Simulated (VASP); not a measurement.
A run of VASP 6.6.1 is set up as follows.

Contents of INCAR:

```
  PREC = Accurate
  ENCUT = 500
  EDIFF = 1E-7
  ISMEAR = 0
  SIGMA = 0.1
  LREAL = False
  LASPH = True
  NELM = 120
  ALGO = Normal
  ISIF = 3
  LWAVE = False
  LCHARG = False
  GGA = PE
  IBRION = 2
  NSW = 90
  EDIFFG = -0.04
  GGA_COMPAT = False
  NELMIN = 4
```

The input KPOINTS:

```
regular mesh
0
Gamma
  6 6 6
```

Contents of POSCAR:

```
ScAsS
1.0
    4.4870992750      0.0000000000      0.0000000000
   -2.2435496375      3.8859419614      0.0000000000
    0.0000000000      0.0000000000      3.2391744493
Sc As S
1 1 1
Direct
    0.6666666667      0.3333333333      0.0000000000
    0.0000000000      0.0000000000      0.5000000000
    0.3333333333      0.6666666667      0.5000000000
```

Potentials or basis: VASP PAW PBE potentials, release 64 (Sc_sv, As, S).

Command:

```console
$ cat potpaw_PBE.64/Sc_sv/POTCAR potpaw_PBE.64/As/POTCAR potpaw_PBE.64/S/POTCAR > POTCAR
$ mpirun -np 1 vasp_std > vasp.out
```

(1) Predict the band gap on the k mesh.

Results:

(1) zero (bands 11 and 12 overlap by 2.48 eV).

Timing: a run of the PBE cell relaxation behind this (3 atoms in its input) took 15 s of wall time on one MPI rank of Intel Xeon 8481C. The host was shared with other jobs.
